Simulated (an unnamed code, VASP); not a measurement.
# One calculation of ZnO, two programs

```
CELL_PARAMETERS angstrom
3.23735 0.00000 0.00000
-1.61868 2.80363 0.00000
0.00000 0.00000 5.22206
ATOMIC_POSITIONS crystal
Zn 0.66667 0.33333 0.50059
Zn 0.33333 0.66667 0.00059
O 0.66667 0.33333 0.87972
O 0.33333 0.66667 0.37972
```

Alike in both runs: task relaxation of cell and atoms; functional r2SCAN; k mesh 12 × 12 × 6; occupations gaussian, width 0.02 eV; no spin polarisation.

```csv
,VASP,unnamed code
version,VASP 6.6.1,unnamed code
potentials or method,"VASP PAW PBE potentials, release 64 (Zn, O)","scalar-relativistic, plane waves, PAW"
plane-wave cutoff (eV),600,500
valence electrons in the cell,36,36
```

|  | VASP | unnamed code | unnamed code less VASP |
| --- | --- | --- | --- |
| gap on the k mesh at the Fermi level, each at its own relaxed structure (eV) | 1.23 | 1.24 | +0.011 |
| relaxed volume (Å³/atom) | 11.87 | 11.81 | -0.058 |
| relaxed length of the cell vector where the two differ most in proportion (Å) | 5.224 | 5.212 | -0.0116 |

VASP's potentials were made for PBE, not for r2SCAN.

Run times:

|  | VASP | unnamed code |
| --- | --- | --- |
| wall time | not given | 11 s |
| run on | 1 core | 8 threads |
| processor | Intel Xeon 6975P-C (Granite Rapids) | Intel Xeon at 2.7 GHz |
| launch command | `mpirun -np 1 vasp_std > vasp.out` | `dft run input.yaml --threads 8 --pin off --max-ram 20480MiB --backend cpu --events-out ev --progress --plain --runs-dir out` |

Each time is that of a single run on a shared host, so it is rough. The unnamed code's time covers its whole relaxation, of 4 steps. The unnamed code was a development build. These times show the scale of the cost.
